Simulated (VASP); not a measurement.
# NbP (I4_1md) in VASP: settings compared

The runs below take NbP through relaxation of cell and atoms, single point, with RPBE+D3(BJ), LDA+U, PBE+D4.

Program: VASP 6.6.1. These are calculated values, not measurements. Logs are shortened: lines on timing, memory, paths and dates and some standing lists are left out, and cuts for length are marked.

## Step 1: The cell of the first run

It takes space group I4_1md (No. 109, tetragonal). The conventional cell has a = 3.350 Å, b = 3.350 Å, c = 11.480 Å, α = 90.00°, β = 90.00°, γ = 90.00°. Nb (site symmetry 2mm) has 6 P at 2.55 Å and 8 Nb at 3.32 to 3.35 Å within 3.4 Å. Within 3.4 Å of P (site symmetry 2mm) lie 6 Nb at 2.55 Å and 8 P at 3.32 to 3.35 Å.

## Step 2: Relaxation of cell and atoms, RPBE+D3(BJ)

INCAR reads:

```
ALGO = Normal
EDIFF = 1E-7
EDIFFG = -0.02
ENCUT = 600
GGA = RP
IBRION = 2
ISIF = 3
ISMEAR = -1
IVDW = 12
LASPH = T
LCHARG = F
LREAL = F
LWAVE = F
NELM = 100
NSW = 80
PREC = Accurate
SIGMA = 0.1
```

KPOINTS reads:

```
k-points
0
Gamma
  11 11 11
```

POSCAR reads:

```
NbP
1.0
    6.2096358700      0.0000000000      0.0000000000
    4.4025296481      4.3791906028      0.0000000000
   -5.3060827590     -2.1895953014      2.3686991807
Nb P
2 2
Direct
    0.2498808000      0.7498808000      0.5000000000
    0.4998808000      0.4998808000      0.0000000000
    0.8327477700      0.3327477700      0.5000000000
    0.0827477700      0.0827477700      0.0000000000
```

Potentials or basis: VASP PAW PBE potentials, release 64 (Nb_sv, P).

The run is started by

```
cat potpaw_PBE.64/Nb_sv/POTCAR potpaw_PBE.64/P/POTCAR > POTCAR
mpirun -np 1 vasp_std > vasp.out
```

OUTCAR:

```text
EDIFF = 1E-7
   EDIFFG = -0.02
   ENCUT = 600
   GGA = RP
   IBRION = 2
   ISIF = 3
   ISMEAR = -1
   IVDW = 12
   LASPH = T
   LREAL = F
   NELM = 100
   NSW = 80
   PREC = Accurate
 IVDW          = 12

 ion  position               nearest neighbor table
   1  0.250  0.750  0.500-   4 2.55   4 2.55   3 2.55   3 2.55   3 2.55   3 2.55
   2  0.500  0.500  0.000-   3 2.55   3 2.55   4 2.55   4 2.55   4 2.55   4 2.55
   3  0.833  0.333  0.500-   2 2.55   2 2.55   1 2.55   1 2.55   1 2.55   1 2.55
   4  0.083  0.083  0.000-   1 2.55   1 2.55   2 2.55   2 2.55   2 2.55   2 2.55

  LATTYP: Found a body centered tetragonal cell.
 ALAT       =     3.3498465065
 C/A-ratio  =     3.4270872777

  Lattice vectors:

 A1 = (   6.2096358700,   0.0000000000,   0.0000000000)
 A2 = (   4.4025296481,   4.3791906028,   0.0000000000)
 A3 = (  -5.3060827590,  -2.1895953014,   2.3686991807)

Analysis of symmetry for initial positions (statically):
=====================================================================
 Subroutine PRICEL returns:
 Original cell was already a primitive cell.

 Routine SETGRP: Setting up the symmetry group for a
 body centered tetragonal supercell.

 Subroutine GETGRP returns: Found  8 space group operations
 (whereof  4 operations were pure point group operations)
 out of a pool of 16 trial point group operations.

The static configuration has the point symmetry C_2v.
 The point group associated with its full space group is C_4v.

Analysis of symmetry for dynamics (positions and initial velocities):
=====================================================================
 Subroutine PRICEL returns:
 Original cell was already a primitive cell.

 Routine SETGRP: Setting up the symmetry group for a
 body centered tetragonal supercell.

 Subroutine GETGRP returns: Found  8 space group operations
 (whereof  4 operations were pure point group operations)
 out of a pool of 16 trial point group operations.

The dynamic configuration has the point symmetry C_2v.
 The point group associated with its full space group is C_4v.

 Subroutine INISYM returns: Found  8 space group operations
 (whereof  4 operations are pure point group operations),
 and found     1 'primitive' translations

----------------------------------------------------------------------------------------

                                     Primitive cell

  volume of cell :      64.4125

  direct lattice vectors                    reciprocal lattice vectors
     6.209635870  0.000000000  0.000000000     0.161040039 -0.161898307  0.211086323
     4.402529648  4.379190603  0.000000000     0.000000000  0.228352700  0.211086323
    -5.306082759 -2.189595301  2.368699181     0.000000000  0.000000000  0.422172646

  length of vectors
     6.209635870  6.209635870  6.209635870     0.310970081  0.310970081  0.422172646

  position of ions in fractional coordinates (direct lattice)
     0.249880800  0.749880800  0.500000000
     0.499880800  0.499880800  0.000000000
     0.832747770  0.332747770  0.500000000
     0.082747770  0.082747770  0.000000000

  ion indices of the primitive-cell ions
   primitive index   ion index
                 1           1
                 2           2
                 3           3
                 4           4

----------------------------------------------------------------------------------------

 KPOINTS: k-points

Automatic generation of k-mesh.
 Grid dimensions read from file:
 generate k-points for:   11   11   11

 Generating k-lattice:

  Cartesian coordinates                     Fractional coordinates (reciprocal lattice)
     0.014640004 -0.014718028  0.019189666     0.090909091  0.000000000  0.000000000
     0.000000000  0.020759336  0.019189666     0.000000000  0.090909091  0.000000000
     0.000000000  0.000000000  0.038379331     0.000000000  0.000000000  0.090909091

  Length of vectors
     0.028270007  0.028270007  0.038379331

  Shift w.r.t. Gamma in fractional coordinates (k-lattice)
     0.000000000  0.000000000  0.000000000

 Subroutine IBZKPT returns following result:
 ===========================================

 Found    126 irreducible k-points:

 Following reciprocal coordinates:
            Coordinates               Weight
  0.000000  0.000000  0.000000      1.000000
  0.090909  0.000000 -0.000000      8.000000
  0.181818  0.000000 -0.000000      8.000000
  0.272727  0.000000 -0.000000      8.000000
  0.363636  0.000000 -0.000000      8.000000
  0.454545  0.000000 -0.000000      8.000000
[... 16 lines left out ...]
 -0.272727  0.181818  0.000000     16.000000
 -0.181818  0.181818  0.000000      4.000000
 [... further k-points ...]
   k-points           NKPTS =    126   k-points in BZ     NKDIM =    126   number of bands    NBANDS=     22
   number of dos      NEDOS =    301   number of ions     NIONS =      4
   total plane-waves  NPLWV = 125000
   dimension x,y,z NGX =    50 NGY =   50 NGZ =   50
   dimension x,y,z NGXF=   100 NGYF=  100 NGZF=  100
   ions per type =               2   2
   NGX,Y,Z   is equivalent  to a cutoff of  13.39, 13.39, 13.39 a.u.
   NGXF,Y,Z  is equivalent  to a cutoff of  26.77, 26.77, 26.77 a.u.
 SYSTEM =  unknown system
   PREC   = accura    normal or accurate (medium, high low for compatibility)
   ISTART =      0    job   : 0-new  1-cont  2-samecut
   ICHARG =      2    charge: 1-file 2-atom 10-const
   ISPIN  =      1    spin polarized calculation?
   LNONCOLLINEAR =      F non collinear calculations
   LSORBIT =      F    spin-orbit coupling
   LASPH  =      T    aspherical Exc in radial PAW
   ENCUT  =  600.0 eV  44.10 Ry    6.64 a.u.  12.40 12.40 12.40*2*pi/ulx,y,z
   NELM   =    100;   NELMIN=  2; NELMDL= -5     # of ELM steps
   EDIFF  = 0.1E-06   stopping-criterion for ELM
   LREAL  =      F    real-space projection
   EDIFFG = -.2E-01   stopping-criterion for IOM
   NSW    =     80    number of steps for IOM
   IBRION =      2    ionic relax: 0-MD 1-quasi-New 2-CG
   NFREE  =      1    steps in history (QN), initial steepest desc. (CG)
   ISIF   =      3    stress and relaxation
   ISYM   =      2    0-nonsym 1-usesym 2-fastsym
   POTIM  = 0.5000    time-step for ionic-motion
   TEBEG  =    0.0;   TEEND  =   0.0 temperature during run
   PSTRESS=    0.0 pullay stress
   NELECT =      36.0000    total number of electrons
   NUPDOWN=      -1.0000    fix difference up-down
   EMIN   =  10.00;   EMAX   =-10.00  energy-range for DOS
   EFERMI =   0.00;   METHOD = LEGACY
   ISMEAR =    -1;   SIGMA  =   0.10  broadening in eV -4-tet -1-fermi 0-gaus
   EFERMI_NEDOS =   21; number of points for ismear=-14 and -15
   IALGO  =     38    algorithm
   IMIX   =      4    mixing-type and parameters
     AMIX     =   0.40;   BMIX     =  1.00
     AMIX_MAG =   1.60;   BMIX_MAG =  1.00
  volume/ion in A,a.u.               =      16.10       108.67
  Fermi-wavevector in a.u.,A,eV,Ry     =   1.348504  2.548304 24.741706  1.818464
  Thomas-Fermi vector in A             =   2.476168
   LORBIT       =      0    0 simple, 1 ext, 2 COOP (PROOUT), +10 PAW based schemes
   GGA     = RP    functional components
   LHFCALC =     F    Hartree Fock is set to
   AEXX    =    0.0000 exact exchange contribution
   IVDW    =    12    specifies the selected vdW correction
   LEPSILON=     F    determine dielectric tensor
   LRPA    =     F    only Hartree local field effects (RPA)
 conjugate gradient relaxation of ions
 non-spin polarized calculation
  energy-cutoff  :      600.00
  volume of cell :       64.41
 maximum number of plane-waves:      2178
 NGX is ok and might be reduce to    50
   NGX = 25   NGY = 25   NGZ = 25

--------------------------------------- Ionic step        1  -------------------------------------------

 number of electron      35.9999999 magnetization

 Free energy of the ion-electron system (eV)
  ---------------------------------------------------
  ext. energy  EPLUGINS =         0.00000000
  ---------------------------------------------------
  free energy    TOTEN  =       -33.50521001 eV

  energy without entropy =      -33.47549833  energy(sigma->0) =      -33.49035417

------------------------ aborting loop because EDIFF is reached ----------------------------------------

 Edisp (eV)  -12.40114

 E8    (eV) :    -8.1211

  FORCE on cell =-STRESS in cart. coord.  units (eV):
  Direction    XX          YY          ZZ          XY          YZ          ZX
  --------------------------------------------------------------------------------------
  -------------------------------------------------------------------------------------
  Total     -14.49296   -14.04707   -13.95556    -0.22176     0.00000    -0.00000
  in kB    -360.49378  -349.40293  -347.12670    -5.51603     0.00000    -0.00000
  external pressure =     -352.34 kB  Pullay stress =        0.00 kB
[... 105 lines left out ...]
  FREE ENERGIE OF THE ION-ELECTRON SYSTEM (eV)
  ---------------------------------------------------
  free  energy   TOTEN  =       -47.2213831210 eV

  energy  without entropy=      -47.1941671092  energy(sigma->0) =      -47.20777512

[... ionic steps 4 to 8 ...]

--------------------------------------- Ionic step        9  -------------------------------------------

 number of electron      36.0000000 magnetization

------------------------ aborting loop because EDIFF is reached ----------------------------------------

 Edisp (eV)  -15.27980

 E6    (eV) :    -5.2497
[... 77 lines left out ...]
  energy  without entropy=      -47.2914186844  energy(sigma->0) =      -47.30227512

--------------------------------------- Ionic step       11  -------------------------------------------

 number of electron      36.0000000 magnetization

 Free energy of the ion-electron system (eV)
  ---------------------------------------------------
  ext. energy  EPLUGINS =         0.00000000
  ---------------------------------------------------
  free energy    TOTEN  =       -31.99632330 eV

  energy without entropy =      -31.97465647  energy(sigma->0) =      -31.98548989

 E-fermi :  13.2702     XC(G=0): -12.8870

 val. band max:       13.2594174664   @ k =   0.3636   0.0000  -0.0000
 cond. band min:      13.2983415679   @ k =  -0.3636   0.4545   0.3636
 fundamental gap:      0.0389241015
 Fermi energy:        13.2701690652

 k-point     1 :       0.0000    0.0000    0.0000
  band No.  band energies     occupation
      1     -41.1475      2.00000
      2     -41.0368      2.00000
      3     -17.7531      2.00000
      4     -17.2905      2.00000
      5     -17.2905      2.00000
      6     -17.0861      2.00000
[... 574 lines left out ...]
      6     -17.2226      2.00000
[... 14 lines left out ...]
     21      15.9624      0.00000
     22      16.9727      0.00000

 [... further k-points ...]

------------------------ aborting loop because EDIFF is reached ----------------------------------------

 Edisp (eV)  -15.31783

 E6    (eV) :    -5.2628

 E8    (eV) :   -10.0551

  FORCE on cell =-STRESS in cart. coord.  units (eV):
  Direction    XX          YY          ZZ          XY          YZ          ZX
  --------------------------------------------------------------------------------------
  -------------------------------------------------------------------------------------
  Total       0.03608     0.01117     0.00605     0.01239    -0.00000     0.00000
  in kB       1.08042     0.33433     0.18120     0.37107    -0.00000     0.00000
  external pressure =        0.53 kB  Pullay stress =        0.00 kB
[... 19 lines left out ...]
  FREE ENERGIE OF THE ION-ELECTRON SYSTEM (eV)
  ---------------------------------------------------
  free  energy   TOTEN  =       -47.3141579544 eV

  energy  without entropy=      -47.2924911296  energy(sigma->0) =      -47.30332454

 reached required accuracy - stopping structural energy minimisation
```

Run time: 37 min. Hardware: 1 thread of Intel Xeon 6975P-C (Granite Rapids), shared host; peak memory 0.53 GiB.

Results:

```yaml
Free_energy: -47.3142 eV
Relaxed_volume: 13.38 Å³/atom
Relaxed_cell: a = 5.681 Å, b = 5.681 Å, c = 5.681 Å, α = 147.23°, β = 147.23°, γ = 47.02°
Space_group_after_relaxing_to_0.1_Å: I4_1md (No. 109)
Pressure_after_relaxing: 0.1 GPa
Largest_force_after_relaxing: 0.006 eV/Å
Band_gap_on_the_k_mesh: zero (bands 18 and 19 overlap by 0.06 eV)
Dispersion_energy_per_atom: -3.829 eV
```

Forces on the atoms (eV/Å):
```
Nb   0.006  0.002  0.000
Nb   0.006  0.002  0.000
P   -0.006 -0.002  0.000
P   -0.006 -0.002  0.000
```

Stress tensor (GPa, compression positive):
```
0.11 0.04 0.00
0.04 0.03 0.00
0.00 0.00 0.02
```

Final structure:
```xyz
4
Lattice="5.6797 -0.1079 0.0000 3.9507 4.0820 0.0000 -4.8152 -1.9870 2.2663" Properties=species:S:1:pos:R:3 pbc="T T T"
Nb    1.9972    2.0500    1.1332
Nb    0.0218    0.0090    2.2663
P     3.6137    0.2654    1.1332
P     0.7739    0.3194    0.0000
```

Caveat: the volume moved by over 15 % at a fixed basis, so the end points are rough; the PAW data sets were made with another functional, which shifts forces and pressure a little.

## Step 3: Single point, LDA+U

INCAR reads:

```
SYSTEM = NbP
  PREC = Accurate
  ENCUT = 520
  EDIFF = 1E-7
  ISMEAR = -1
  SIGMA = 0.05
  LREAL = .FALSE.
  LASPH = .TRUE.
  NELM = 150
  ALGO = Normal
  ISIF = 2
  LWAVE = .FALSE.
  LCHARG = .TRUE.
  LMAXMIX = 4
  LDAU = .TRUE.
  LDAUTYPE = 2
  LDAUL = 2 -1
  LDAUU = 1 0
  LDAUJ = 0 0
  LDAUPRINT = 1
  LELF = .TRUE.
  LVHAR = .TRUE.
  NBANDS = 26
```

KPOINTS reads:

```
regular mesh
0
G
  11 11 11
  0 0 0
```

POSCAR reads:

```
NbP
1.0
   -1.6749232544      1.6749232544      5.7401081759
    1.6749232544     -1.6749232544      5.7401081759
    1.6749232544      1.6749232544     -5.7401081759
Nb P
2 2
Direct
    0.2498808000      0.7498808000      0.5000000000
    0.4998808000      0.4998808000      0.0000000000
    0.8327477700      0.3327477700      0.5000000000
    0.0827477700      0.0827477700      0.0000000000
```

Potentials or basis: VASP PAW LDA potentials, release 64 (Nb_sv, P).

The run is started by

```
cat potpaw_LDA.64/Nb_sv/POTCAR potpaw_LDA.64/P/POTCAR > POTCAR
mpirun -np 1 vasp_std > vasp.out
```

Wall time 5.6 min (1 thread of Intel Xeon Platinum 8488C (Sapphire Rapids), shared host); peak memory 0.37 GiB.

Results (log left out):

```
Free energy            : -37.0760 eV
Pressure               : -8.1 GPa
Largest force          : 0.012 eV/Å
Band gap on the k mesh : zero (filled and empty bands touch)
```

Forces in eV/Å, atoms in the order of the input:
```
Nb   0.000  0.000  0.012
Nb   0.000  0.000  0.012
P    0.000  0.000 -0.012
P    0.000  0.000 -0.012
```

Levels at points of the mesh, in eV from the Fermi level:
```
           k point  band 16  band 17  band 18  band 19  band 20  band 21
(0.00, 0.00, 0.00)    -1.72    -1.36    -1.36     0.84     1.61     2.63
```

Eigenvalues of the final occupation matrices:
```tsv
site	spin	trace	eigenvalues
site 1 d	1	1.22	0.23 0.24 0.25 0.25 0.25
site 1 d	2	1.22	0.23 0.24 0.25 0.25 0.25
site 2 d	1	1.22	0.23 0.24 0.25 0.25 0.25
site 2 d	2	1.22	0.23 0.24 0.25 0.25 0.25
```

Caveat: the cell stands under tension; U without spin polarisation on a metal has little footing; the U is typed as a test and isn't derived for this compound.

(Part 1 of 2 ends here.)
